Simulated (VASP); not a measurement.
# Rh (Pm-3m) in VASP: single point with PBE

Aim: the single point of Rh with PBE.

All numbers are computed with VASP 6.6.1; they aren't measurements. Logs are shortened: lines on timing, memory, paths and dates and some standing lists are left out, and cuts for length are marked.

### Step 1. The cell of the first run

It takes space group Pm-3m (No. 221, cubic). Conventional cell: a = 2.537 Å, b = 2.537 Å, c = 2.537 Å, α = 90.00°, β = 90.00°, γ = 90.00°. Rh (site symmetry m-3m) has 6 Rh at 2.54 Å within 3.3 Å.

This isn't the form of Rh at room conditions, which is fcc.

### Step 2. Single point, PBE

INCAR

```
ALGO = Normal
EDIFF = 1E-6
ENCUT = 500
GGA = PE
GGA_COMPAT = F
ISIF = 2
ISMEAR = -1
LASPH = T
LCHARG = T
LELF = T
LREAL = F
LVHAR = T
LWAVE = F
NBANDS = 14
NELM = 120
PREC = Accurate
SIGMA = 0.1
```

KPOINTS

```
k-points
0
Gamma
  13 13 13
```

POSCAR

```
Rh
1.0
    2.5373058005      0.0000000000      0.0000000000
    0.0000000000      2.5373058005      0.0000000000
    0.0000000000      0.0000000000      2.5373058005
Rh
1
Direct
    0.0000000000      0.0000000000      0.0000000000
```

Potentials or basis: VASP PAW PBE potentials, release 64 (Rh_pv).

Launch:

```sh
$ cat potpaw_PBE.64/Rh_pv/POTCAR > POTCAR
$ mpirun -np 1 vasp_std > vasp.out
```

OUTCAR:

```text
EDIFF = 1E-6
   ENCUT = 500
   GGA = PE
   ISIF = 2
   ISMEAR = -1
   LASPH = T
   LREAL = F
   NELM = 120
   PREC = Accurate

 ion  position               nearest neighbor table
   1  0.000  0.000  0.000-

  LATTYP: Found a simple cubic cell.
 ALAT       =     2.5373058005

  Lattice vectors:

 A1 = (   2.5373058005,   0.0000000000,   0.0000000000)
 A2 = (   0.0000000000,   2.5373058005,   0.0000000000)
 A3 = (   0.0000000000,   0.0000000000,   2.5373058005)

Analysis of symmetry for initial positions (statically):
=====================================================================
 Subroutine PRICEL returns:
 Original cell was already a primitive cell.

 Routine SETGRP: Setting up the symmetry group for a
 simple cubic supercell.

 Subroutine GETGRP returns: Found 48 space group operations
 (whereof 48 operations were pure point group operations)
 out of a pool of 48 trial point group operations.

The static configuration has the point symmetry O_h .

Analysis of symmetry for dynamics (positions and initial velocities):
=====================================================================
 Subroutine PRICEL returns:
 Original cell was already a primitive cell.

 Routine SETGRP: Setting up the symmetry group for a
 simple cubic supercell.

 Subroutine GETGRP returns: Found 48 space group operations
 (whereof 48 operations were pure point group operations)
 out of a pool of 48 trial point group operations.

The dynamic configuration has the point symmetry O_h .

 Subroutine INISYM returns: Found 48 space group operations
 (whereof 48 operations are pure point group operations),
 and found     1 'primitive' translations

----------------------------------------------------------------------------------------

                                     Primitive cell

  volume of cell :      16.3350

  direct lattice vectors                    reciprocal lattice vectors
     2.537305800  0.000000000  0.000000000     0.394118833  0.000000000  0.000000000
     0.000000000  2.537305800  0.000000000     0.000000000  0.394118833  0.000000000
     0.000000000  0.000000000  2.537305800     0.000000000  0.000000000  0.394118833

  length of vectors
     2.537305800  2.537305800  2.537305800     0.394118833  0.394118833  0.394118833

  position of ions in fractional coordinates (direct lattice)
     0.000000000  0.000000000  0.000000000

  ion indices of the primitive-cell ions
   primitive index   ion index
                 1           1

----------------------------------------------------------------------------------------

 KPOINTS: k-points

Automatic generation of k-mesh.
 Grid dimensions read from file:
 generate k-points for:   13   13   13

 Generating k-lattice:

  Cartesian coordinates                     Fractional coordinates (reciprocal lattice)
     0.030316833  0.000000000  0.000000000     0.076923077  0.000000000  0.000000000
     0.000000000  0.030316833  0.000000000     0.000000000  0.076923077  0.000000000
     0.000000000  0.000000000  0.030316833     0.000000000  0.000000000  0.076923077

  Length of vectors
     0.030316833  0.030316833  0.030316833

  Shift w.r.t. Gamma in fractional coordinates (k-lattice)
     0.000000000  0.000000000  0.000000000

 Subroutine IBZKPT returns following result:
 ===========================================

 Found     84 irreducible k-points:

 Following reciprocal coordinates:
            Coordinates               Weight
  0.000000  0.000000  0.000000      1.000000
  0.076923  0.000000  0.000000      6.000000
  0.153846  0.000000  0.000000      6.000000
  0.230769  0.000000  0.000000      6.000000
  0.307692  0.000000  0.000000      6.000000
  0.384615  0.000000  0.000000      6.000000
[... 16 lines left out ...]
  0.307692  0.307692  0.000000     12.000000
  0.384615  0.307692  0.000000     24.000000
 [... further k-points ...]
   k-points           NKPTS =     84   k-points in BZ     NKDIM =     84   number of bands    NBANDS=     14
   number of dos      NEDOS =    301   number of ions     NIONS =      1
   total plane-waves  NPLWV =   8000
   dimension x,y,z NGX =    20 NGY =   20 NGZ =   20
   dimension x,y,z NGXF=    40 NGYF=   40 NGZF=   40
   ions per type =               1
   NGX,Y,Z   is equivalent  to a cutoff of  13.10, 13.10, 13.10 a.u.
   NGXF,Y,Z  is equivalent  to a cutoff of  26.21, 26.21, 26.21 a.u.
 SYSTEM =  unknown system
   PREC   = accura    normal or accurate (medium, high low for compatibility)
   ISTART =      0    job   : 0-new  1-cont  2-samecut
   ICHARG =      2    charge: 1-file 2-atom 10-const
   ISPIN  =      1    spin polarized calculation?
   LNONCOLLINEAR =      F non collinear calculations
   LSORBIT =      F    spin-orbit coupling
   LASPH  =      T    aspherical Exc in radial PAW
   ENCUT  =  500.0 eV  36.75 Ry    6.06 a.u.   4.63  4.63  4.63*2*pi/ulx,y,z
   NELM   =    120;   NELMIN=  2; NELMDL= -5     # of ELM steps
   EDIFF  = 0.1E-05   stopping-criterion for ELM
   LREAL  =      F    real-space projection
   EDIFFG = 0.1E-04   stopping-criterion for IOM
   NSW    =      0    number of steps for IOM
   IBRION =     -1    ionic relax: 0-MD 1-quasi-New 2-CG
   NFREE  =      0    steps in history (QN), initial steepest desc. (CG)
   ISIF   =      2    stress and relaxation
   ISYM   =      2    0-nonsym 1-usesym 2-fastsym
   POTIM  = 0.5000    time-step for ionic-motion
   TEBEG  =    0.0;   TEEND  =   0.0 temperature during run
   PSTRESS=    0.0 pullay stress
   NELECT =      15.0000    total number of electrons
   NUPDOWN=      -1.0000    fix difference up-down
   EMIN   =  10.00;   EMAX   =-10.00  energy-range for DOS
   EFERMI =   0.00;   METHOD = LEGACY
   ISMEAR =    -1;   SIGMA  =   0.10  broadening in eV -4-tet -1-fermi 0-gaus
   EFERMI_NEDOS =   21; number of points for ismear=-14 and -15
   IALGO  =     38    algorithm
   IMIX   =      4    mixing-type and parameters
     AMIX     =   0.40;   BMIX     =  1.00
     AMIX_MAG =   1.60;   BMIX_MAG =  1.00
  volume/ion in A,a.u.               =      16.33       110.23
  Fermi-wavevector in a.u.,A,eV,Ry     =   1.591228  3.006985 34.450045  2.532007
  Thomas-Fermi vector in A             =   2.689801
   LORBIT       =      0    0 simple, 1 ext, 2 COOP (PROOUT), +10 PAW based schemes
   GGA     = PE    functional components
   LHFCALC =     F    Hartree Fock is set to
   AEXX    =    0.0000 exact exchange contribution
   IVDW    =     0    specifies the selected vdW correction
   LEPSILON=     F    determine dielectric tensor
   LRPA    =     F    only Hartree local field effects (RPA)
 non-spin polarized calculation
  energy-cutoff  :      500.00
  volume of cell :       16.33
 maximum number of plane-waves:       437
 NGX is ok and might be reduce to    20

 number of electron      15.0000000 magnetization

 Free energy of the ion-electron system (eV)
  ---------------------------------------------------
  ext. energy  EPLUGINS =         0.00000000
  ---------------------------------------------------
  free energy    TOTEN  =        -6.49437187 eV

  energy without entropy =       -6.43429668  energy(sigma->0) =       -6.46433427

 E-fermi :   9.1385     XC(G=0): -12.7921

 val. band max:        9.1330088080   @ k =   0.4615   0.1538   0.1538
 cond. band min:       9.1680883678   @ k =   0.2308   0.2308   0.1538
 fundamental gap:      0.0350795597
 Fermi energy:         9.1384942963

 k-point     1 :       0.0000    0.0000    0.0000
  band No.  band energies     occupation
      1     -36.8383      2.00000
      2     -36.8383      2.00000
      3     -36.8383      2.00000
      4       2.4502      2.00000
      5       4.1127      2.00000
      6       4.1127      2.00000
      7       9.9042      0.00094
      8       9.9042      0.00094
      9       9.9042      0.00094
     10      25.9494      0.00000
     11      25.9494      0.00000
     12      25.9494      0.00000
     13      30.3695      0.00000
     14      33.2255      0.00000

 k-point     2 :       0.0769    0.0000    0.0000
  band No.  band energies     occupation
      1     -36.8794      2.00000
      2     -36.8349      2.00000
      3     -36.8349      2.00000
      4       2.6181      2.00000
      5       4.1458      2.00000
      6       4.2677      2.00000
      7       9.7614      0.00394
      8       9.7614      0.00394
      9       9.9154      0.00084
     10      24.8113      0.00000
     11      26.2456      0.00000
     12      26.2456      0.00000
     13      30.3722      0.00000
     14      32.4541      0.00000

 k-point     3 :       0.1538    0.0000    0.0000
  band No.  band energies     occupation
      1     -36.9924      2.00000
      2     -36.8254      2.00000
      3     -36.8254      2.00000
      4       3.0560      2.00000
      5       4.2387      2.00000
      6       4.7627      2.00000
      7       9.3848      0.15693
      8       9.3848      0.15693
      9       9.9465      0.00062
     10      22.6033      0.00000
     11      27.0720      0.00000
     12      27.0720      0.00000
     13      30.3738      0.00000
     14      30.9721      0.00000
[... 324 lines left out ...]
 k-point    23 :       0.3077    0.3077    0.0000
  band No.  band energies     occupation
      1     -37.2675      2.00000
      2     -37.2550      2.00000
      3     -36.7583      2.00000
      4       4.8340      2.00000
      5       5.2019      2.00000
      6       7.7349      2.00000
      7       8.5817      1.99240
      8       8.7274      1.96775
      9       9.6245      0.01538
     10      19.0856      0.00000
     11      22.3365      0.00000
     12      28.3776      0.00000
     13      30.3817      0.00000
     14      32.8302      0.00000

 k-point    24 :       0.3846    0.3077    0.0000
  band No.  band energies     occupation
      1     -37.3922      2.00000
      2     -37.2458      2.00000
      3     -36.7467      2.00000
      4       4.6766      2.00000
      5       5.1981      2.00000
      6       8.2983      1.99955
      7       8.3129      1.99948
      8       8.7312      1.96651
      9      11.0544      0.00000
     10      17.4995      0.00000
     11      22.9110      0.00000
     12      27.1745      0.00000
     13      30.3816      0.00000
     14      31.6410      0.00000

 [... further k-points ...]

------------------------ aborting loop because EDIFF is reached ----------------------------------------

  FORCE on cell =-STRESS in cart. coord.  units (eV):
  Direction    XX          YY          ZZ          XY          YZ          ZX
  --------------------------------------------------------------------------------------
  -------------------------------------------------------------------------------------
  Total        0.0089002      0.0089002      0.0089002      0.0000000      0.0000000     -0.0000000
  in kB        0.8729512      0.8729512      0.8729512      0.0000000      0.0000000     -0.0000000
  external PRESSURE =       0.8729512 kB  Pullay stress =       0.0000000 kB

 VOLUME and BASIS-vectors are now :
 -----------------------------------------------------------------------------
  energy-cutoff  :      500.00
  volume of cell :       16.33
      direct lattice vectors                 reciprocal lattice vectors
     2.537305800  0.000000000  0.000000000     0.394118833  0.000000000  0.000000000
     0.000000000  2.537305800  0.000000000     0.000000000  0.394118833  0.000000000
     0.000000000  0.000000000  2.537305800     0.000000000  0.000000000  0.394118833

 POSITION                                       TOTAL-FORCE (eV/Angst)
 -----------------------------------------------------------------------------------
      0.00000      0.00000      0.00000         0.000000      0.000000      0.000000
 -----------------------------------------------------------------------------------
    total drift:                               -0.000000      0.000000      0.000000

  FREE ENERGIE OF THE ION-ELECTRON SYSTEM (eV)
  ---------------------------------------------------
  free  energy   TOTEN  =        -6.4943718670 eV

  energy  without entropy=       -6.4342966819  energy(sigma->0) =       -6.46433427
```

It took 21 s on 1 thread of Intel Xeon (Emerald Rapids), shared host; peak memory 0.13 GiB.

What came out:

```yaml
Free_energy: -6.4944 eV
Pressure: 0.1 GPa
Band_gap_on_the_k_mesh: zero (an odd number of electrons rules out a gap without spin polarisation)
```

Levels at points of the mesh, in eV from the Fermi level:
| k point | band 6 | band 7 | band 8 | band 9 | band 10 | band 11 |
| --- | --- | --- | --- | --- | --- | --- |
| (0.00, 0.00, 0.00) | -5.03 | 0.77 | 0.77 | 0.77 | 16.81 | 16.81 |

The gap in the log of VASP goes by the Fermi energy; the results here count the filled bands.